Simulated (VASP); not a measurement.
# Ca in VASP: relaxation of the atoms with PBEsol

Aim: the relaxation of the atoms of Ca with PBEsol.

Everything below comes from runs of VASP 6.6.1. Logs are shortened: lines on timing, memory, paths and dates and some standing lists are left out, and cuts for length are marked.

## 1. The cell of the first run

The cell holds a slab with vacuum, 4 atoms: a = 3.744 Å, b = 3.744 Å, c = 24.170 Å, α = 90.00°, β = 90.00°, γ = 109.47°.

## 2. Relaxation of the atoms, PBEsol

The input, INCAR:

```
SYSTEM = Ca
ALGO = Normal
DIPOL = 0.5 0.5 0.500
EDIFF = 1E-7
EDIFFG = -0.02
ENCUT = 450
GGA = PS
GGA_COMPAT = .FALSE.
IBRION = 2
IDIPOL = 3
ISIF = 2
ISMEAR = 0
LASPH = .TRUE.
LCHARG = .FALSE.
LDIPOL = .TRUE.
LREAL = .FALSE.
LWAVE = .FALSE.
NELM = 120
NELMDL = -8
NELMIN = 4
NSW = 80
PREC = Accurate
SIGMA = 0.1
```

The input, KPOINTS:

```
k-points
0
G
  10 10 1
  0 0 0
```

The input, POSCAR:

```
Ca
1.0
    3.7438396784      0.0000000000      0.0000000000
   -1.2479465595      3.5297258990      0.0000000000
    0.0000000000      0.0000000000     24.1704968908
Ca
4
Direct
    0.5000000000      0.5000000000      0.3102956482
    0.0000000000      0.0000000000      0.4367652161
    0.5000000000      0.5000000000      0.5632347839
    0.0000000000      0.0000000000      0.6897043518
```

Potentials or basis: VASP PAW PBE potentials, release 64 (Ca_sv).

Command:

```
$ cat potpaw_PBE.64/Ca_sv/POTCAR > POTCAR
$ mpirun -np 1 vasp_std > vasp.out
```

OUTCAR:

```text
SYSTEM = Ca
   EDIFF = 1E-7
   EDIFFG = -0.02
   ENCUT = 450
   GGA = PS
   IBRION = 2
   ISIF = 2
   ISMEAR = 0
   LASPH = .TRUE.
   LREAL = .FALSE.
   NELM = 120
   NELMDL = -8
   NELMIN = 4
   NSW = 80
   PREC = Accurate

 ion  position               nearest neighbor table
   1  0.500  0.500  0.310-
   2  0.000  0.000  0.437-
   3  0.500  0.500  0.563-
   4  0.000  0.000  0.690-

  LATTYP: Found a base centered orthorhombic cell.
 ALAT       =     4.3230136922
 B/A-ratio  =     1.4142135624
 C/A-ratio  =     5.5911219838

  Lattice vectors:

 A1 = (   3.7438396784,   0.0000000000,   0.0000000000)
 A2 = (  -1.2479465595,   3.5297258990,   0.0000000000)
 A3 = (   0.0000000000,   0.0000000000,  24.1704968908)

Analysis of symmetry for initial positions (statically):
=====================================================================
 Subroutine PRICEL returns:
 Original cell was already a primitive cell.

 Routine SETGRP: Setting up the symmetry group for a
 base centered orthorhombic supercell.

 Subroutine GETGRP returns: Found  8 space group operations
 (whereof  4 operations were pure point group operations)
 out of a pool of  8 trial point group operations.

The static configuration has the point symmetry C_2v.
 The point group associated with its full space group is D_2h.

Analysis of symmetry for dynamics (positions and initial velocities):
=====================================================================
 Subroutine PRICEL returns:
 Original cell was already a primitive cell.

 Routine SETGRP: Setting up the symmetry group for a
 base centered orthorhombic supercell.

 Subroutine GETGRP returns: Found  8 space group operations
 (whereof  4 operations were pure point group operations)
 out of a pool of  8 trial point group operations.

The dynamic configuration has the point symmetry C_2v.
 The point group associated with its full space group is D_2h.

 Subroutine INISYM returns: Found  8 space group operations
 (whereof  4 operations are pure point group operations),
 and found     1 'primitive' translations

----------------------------------------------------------------------------------------

                                     Primitive cell

  volume of cell :     319.4065

  direct lattice vectors                    reciprocal lattice vectors
     3.743839678  0.000000000  0.000000000     0.267105455  0.094436039  0.000000000
    -1.247946560  3.529725899  0.000000000     0.000000000  0.283308118  0.000000000
     0.000000000  0.000000000 24.170496891     0.000000000  0.000000000  0.041372753

  length of vectors
     3.743839678  3.743839678 24.170496891     0.283308118  0.283308118  0.041372753

  position of ions in fractional coordinates (direct lattice)
     0.500000000  0.500000000  0.310295648
     0.000000000  0.000000000  0.436765216
     0.500000000  0.500000000  0.563234784
     0.000000000  0.000000000  0.689704352

  ion indices of the primitive-cell ions
   primitive index   ion index
                 1           1
                 2           2
                 3           3
                 4           4

----------------------------------------------------------------------------------------

 KPOINTS: k-points

Automatic generation of k-mesh.
 Grid dimensions read from file:
 generate k-points for:   10   10    1

 Generating k-lattice:

  Cartesian coordinates                     Fractional coordinates (reciprocal lattice)
     0.026710545  0.009443604  0.000000000     0.100000000  0.000000000  0.000000000
     0.000000000  0.028330812  0.000000000     0.000000000  0.100000000  0.000000000
     0.000000000  0.000000000  0.041372753     0.000000000  0.000000000  1.000000000

  Length of vectors
     0.028330812  0.028330812  0.041372753

  Shift w.r.t. Gamma in fractional coordinates (k-lattice)
     0.000000000  0.000000000  0.000000000

 Subroutine IBZKPT returns following result:
 ===========================================

 Found     31 irreducible k-points:

 Following reciprocal coordinates:
            Coordinates               Weight
  0.000000  0.000000  0.000000      1.000000
  0.100000  0.000000  0.000000      4.000000
  0.200000  0.000000  0.000000      4.000000
  0.300000 -0.000000  0.000000      4.000000
  0.400000  0.000000  0.000000      4.000000
  0.500000  0.000000  0.000000      2.000000
[... 16 lines left out ...]
  0.300000  0.300000  0.000000      2.000000
  0.400000  0.300000  0.000000      4.000000
 [... further k-points ...]
   k-points           NKPTS =     31   k-points in BZ     NKDIM =     31   number of bands    NBANDS=     24
   number of dos      NEDOS =    301   number of ions     NIONS =      4
   total plane-waves  NPLWV = 131712
   dimension x,y,z NGX =    28 NGY =   28 NGZ =  168
   dimension x,y,z NGXF=    56 NGYF=   56 NGZF=  336
   ions per type =               4
   NGX,Y,Z   is equivalent  to a cutoff of  12.43, 12.43, 11.56 a.u.
   NGXF,Y,Z  is equivalent  to a cutoff of  24.87, 24.87, 23.11 a.u.
 SYSTEM =  Ca
   PREC   = accura    normal or accurate (medium, high low for compatibility)
   ISTART =      0    job   : 0-new  1-cont  2-samecut
   ICHARG =      2    charge: 1-file 2-atom 10-const
   ISPIN  =      1    spin polarized calculation?
   LNONCOLLINEAR =      F non collinear calculations
   LSORBIT =      F    spin-orbit coupling
   LASPH  =      T    aspherical Exc in radial PAW
   ENCUT  =  450.0 eV  33.07 Ry    5.75 a.u.   6.48  6.48 41.81*2*pi/ulx,y,z
   NELM   =    120;   NELMIN=  4; NELMDL= -8     # of ELM steps
   EDIFF  = 0.1E-06   stopping-criterion for ELM
   LREAL  =      F    real-space projection
   EDIFFG = -.2E-01   stopping-criterion for IOM
   NSW    =     80    number of steps for IOM
   IBRION =      2    ionic relax: 0-MD 1-quasi-New 2-CG
   NFREE  =      1    steps in history (QN), initial steepest desc. (CG)
   ISIF   =      2    stress and relaxation
   ISYM   =      2    0-nonsym 1-usesym 2-fastsym
   POTIM  = 0.5000    time-step for ionic-motion
   TEBEG  =    0.0;   TEEND  =   0.0 temperature during run
   PSTRESS=    0.0 pullay stress
   NELECT =      40.0000    total number of electrons
   NUPDOWN=      -1.0000    fix difference up-down
   EMIN   =  10.00;   EMAX   =-10.00  energy-range for DOS
   EFERMI =   0.00;   METHOD = LEGACY
   ISMEAR =     0;   SIGMA  =   0.10  broadening in eV -4-tet -1-fermi 0-gaus
   EFERMI_NEDOS =   21; number of points for ismear=-14 and -15
   IALGO  =     38    algorithm
   IMIX   =      4    mixing-type and parameters
     AMIX     =   0.40;   BMIX     =  1.00
     AMIX_MAG =   1.60;   BMIX_MAG =  1.00
  volume/ion in A,a.u.               =      79.85       538.87
  Fermi-wavevector in a.u.,A,eV,Ry     =   0.819056  1.547791  9.127504  0.670853
  Thomas-Fermi vector in A             =   1.929793
   LORBIT       =      0    0 simple, 1 ext, 2 COOP (PROOUT), +10 PAW based schemes
   GGA     = PS    functional components
   LHFCALC =     F    Hartree Fock is set to
   AEXX    =    0.0000 exact exchange contribution
   IVDW    =     0    specifies the selected vdW correction
   LEPSILON=     F    determine dielectric tensor
   LRPA    =     F    only Hartree local field effects (RPA)
 conjugate gradient relaxation of ions
 non-spin polarized calculation
 Gauss-broadening in eV      SIGMA  =   0.10
  energy-cutoff  :      450.00
  volume of cell :      319.41
 maximum number of plane-waves:      7011
 NGX is ok and might be reduce to    28

--------------------------------------- Ionic step        1  -------------------------------------------

 number of electron      39.9999994 magnetization

 Free energy of the ion-electron system (eV)
  ---------------------------------------------------
  ext. energy  EPLUGINS =         0.00000000
  ---------------------------------------------------
  free energy    TOTEN  =        -7.62729551 eV

  energy without entropy =       -7.59322560  energy(sigma->0) =       -7.61026056

------------------------ aborting loop because EDIFF is reached ----------------------------------------

  FORCE on cell =-STRESS in cart. coord.  units (eV):
  Direction    XX          YY          ZZ          XY          YZ          ZX
  --------------------------------------------------------------------------------------
  -------------------------------------------------------------------------------------
  Total        0.1011022     -0.2298278     -0.7523553     -0.4680057      0.0000000      0.0000000
  in kB        0.5071396     -1.1528407     -3.7738944     -2.3475665      0.0000000      0.0000000
  external PRESSURE =      -1.4731985 kB  Pullay stress =       0.0000000 kB
[... 95 lines left out ...]
  FREE ENERGIE OF THE ION-ELECTRON SYSTEM (eV)
  ---------------------------------------------------
  free  energy   TOTEN  =        -7.6329653630 eV

  energy  without entropy=       -7.5993518116  energy(sigma->0) =       -7.61615859

[... ionic steps 4 to 7 ...]

--------------------------------------- Ionic step        8  -------------------------------------------

 number of electron      39.9999994 magnetization

------------------------ aborting loop because EDIFF is reached ----------------------------------------
[... 65 lines left out ...]
  FREE ENERGIE OF THE ION-ELECTRON SYSTEM (eV)
  ---------------------------------------------------
  free  energy   TOTEN  =        -7.6390579695 eV

  energy  without entropy=       -7.6122569560  energy(sigma->0) =       -7.62565746

 dipolmoment           0.000000      0.000000      0.000000 electrons x Angstroem

--------------------------------------- Ionic step       10  -------------------------------------------

 number of electron      39.9999994 magnetization

 dipolmoment           0.000000      0.000000     -0.000000 electrons x Angstroem

 Free energy of the ion-electron system (eV)
  ---------------------------------------------------
  ext. energy  EPLUGINS =         0.00000000
  ---------------------------------------------------
  free energy    TOTEN  =        -7.64194867 eV

  energy without entropy =       -7.61274915  energy(sigma->0) =       -7.62734891

 E-fermi :  -0.1880     XC(G=0):  -4.6465

 val. band max:       -0.1925519712   @ k =   0.5000   0.5000   0.0000
 cond. band min:      -0.1821034834   @ k =   0.5000   0.5000   0.0000
 fundamental gap:      0.0104484877
 Fermi energy:        -0.1880042696

 k-point     1 :       0.0000    0.0000    0.0000
  band No.  band energies     occupation
      1     -42.3668      2.00000
      2     -42.3668      2.00000
      3     -41.8788      2.00000
      4     -41.8686      2.00000
      5     -23.5022      2.00000
      6     -23.5014      2.00000
[... 637 lines left out ...]
     23       0.0860      0.00011
     24       0.5122      0.00000

 [... further k-points ...]

------------------------ aborting loop because EDIFF is reached ----------------------------------------

 vacuum level on the upper side and lower side of the slab       (xc-potential included)        -0.203        -0.203

  FORCE on cell =-STRESS in cart. coord.  units (eV):
  Direction    XX          YY          ZZ          XY          YZ          ZX
  --------------------------------------------------------------------------------------
  -------------------------------------------------------------------------------------
  Total        0.2799695      0.0880742     -0.0300830     -0.2713809      0.0000000      0.0000000
  in kB        1.4043570      0.4417898     -0.1508995     -1.3612756      0.0000000      0.0000000
  external PRESSURE =       0.5650824 kB  Pullay stress =       0.0000000 kB
[... 19 lines left out ...]
  FREE ENERGIE OF THE ION-ELECTRON SYSTEM (eV)
  ---------------------------------------------------
  free  energy   TOTEN  =        -7.6419486732 eV

  energy  without entropy=       -7.6127491515  energy(sigma->0) =       -7.62734891

 reached required accuracy - stopping structural energy minimisation

 vacuum level on the upper side and lower side of the slab         2.410         2.410
```

Wall time 34 min (1 thread of AMD EPYC 9755, shared host); peak memory 0.43 GiB.

Results:

| Property | Result |
| --- | --- |
| Free energy | -7.6419 eV |
| Energy gained by relaxing | 3.7 meV/atom |
| Ionic steps | 10 |
| Largest force after relaxing | 0.011 eV/Å |
| Band gap on the k mesh | zero (bands 20 and 21 overlap by 0.18 eV) |

Forces on the atoms (eV/Å):
```
Ca   0.000  0.000 -0.004
Ca   0.000  0.000  0.011
Ca   0.000  0.000 -0.011
Ca   0.000  0.000  0.004
```

Step by step:
```tsv
step	energy change (eV)	largest force (eV/Å)	pressure (GPa)
1	0.0000	0.1068	-0.15
2	-0.0017	0.0999	-0.14
3	-0.0057	0.0777	-0.12
4	-0.0080	0.0663	-0.07
5	-0.0081	0.0473	-0.08
6	-0.0090	0.0449	-0.07
7	-0.0113	0.0373	-0.04
8	-0.0142	0.0209	0.02
9	-0.0118	0.0383	0.15
10	-0.0147	0.0110	0.06
```

Final structure:
```
Ca
1.0
     3.74384    0.00000    0.00000
    -1.24795    3.52973    0.00000
     0.00000    0.00000   24.17050
Ca
4
Direct
  0.50000 0.50000 0.31621
  0.00000 0.00000 0.43732
  0.50000 0.50000 0.56268
  0.00000 0.00000 0.68379
```

Caveat: the PAW data sets were made with another functional, which shifts forces and pressure a little.
